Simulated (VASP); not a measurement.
Here is a VASP 6.6.1 calculation.

File INCAR:

```
SYSTEM = Hf3N4
ALGO     = Normal         ! electronic algorithm
EDIFF    = 1E-6           ! SCF threshold, eV
ENCUT    = 600            ! plane-wave cutoff, eV
GGA      = PS             ! functional
GGA_COMPAT= .False.      
ISIF     = 2              ! what is computed and relaxed
ISMEAR   = 0              ! smearing method
LASPH    = .True.         ! aspherical terms in the spheres
LCHARG   = .False.        ! write CHGCAR
LREAL    = .False.        ! projectors in reciprocal space
LWAVE    = .False.        ! write WAVECAR
NBANDS   = 63             ! bands
NELM     = 120            ! most SCF steps
PREC     = Accurate       ! precision mode
SIGMA    = 0.02           ! smearing width, eV
```

KPOINTS

```
k-points
0
Gamma
  4 4 4
  0 0 0
```

Contents of POSCAR:

```
Hf3N4
1.0
    0.0000000000      4.5025297517      4.5025297517
    4.5025297517      0.0000000000      4.5025297517
    4.5025297517      4.5025297517      0.0000000000
Hf N
6 8
Direct
    0.1250000000      0.1250000000      0.6250000000
    0.1250000000      0.1250000000      0.1250000000
    0.7500000000      0.7500000000      0.7500000000
    0.1250000000      0.6250000000      0.1250000000
    0.5000000000      0.5000000000      0.5000000000
    0.6250000000      0.1250000000      0.1250000000
    0.3672637888      0.3672637888      0.8982086335
    0.3672637888      0.8982086335      0.3672637888
    0.8982086335      0.3672637888      0.3672637888
    0.3672637888      0.3672637888      0.3672637888
    0.8827362112      0.8827362112      0.8827362112
    0.3517913665      0.8827362112      0.8827362112
    0.8827362112      0.8827362112      0.3517913665
    0.8827362112      0.3517913665      0.8827362112
```

Potentials or basis: VASP PAW PBE potentials, release 64 (Hf_pv, N).

The run is started by

```bash
$ cat potpaw_PBE.64/Hf_pv/POTCAR potpaw_PBE.64/N/POTCAR > POTCAR
$ mpirun -np 1 vasp_std > vasp.out
```

Question: Predict the largest force.

Answer: 0.064 eV/Å.

Question: Estimate the pressure.

Answer: -1.7 GPa.

Question: Estimate the band gap on the k mesh.

Answer: 0.79 eV, indirect (least direct gap 0.97 eV).

Forces in eV/Å, atoms in the order of the input:
```
Hf   0.000  0.000  0.000
Hf   0.000  0.000  0.000
Hf   0.000  0.000  0.000
Hf   0.000  0.000  0.000
Hf   0.000  0.000  0.000
Hf   0.000  0.000  0.000
N    0.037  0.037 -0.037
N    0.037 -0.037  0.037
N   -0.037  0.037  0.037
N   -0.037 -0.037 -0.037
N    0.037  0.037  0.037
N    0.037 -0.037 -0.037
N   -0.037 -0.037  0.037
N   -0.037  0.037 -0.037
```

Caveat: the PAW data sets were made with another functional, which shifts forces and pressure a little; spin-orbit coupling is left out, which moves the levels of the heavy elements. A k mesh can miss the band edges.

The PBEsol single point behind this (14 atoms in its input) needed 5.9 min of wall time on one MPI rank of Intel Xeon 8259CL. The host was shared with other jobs.
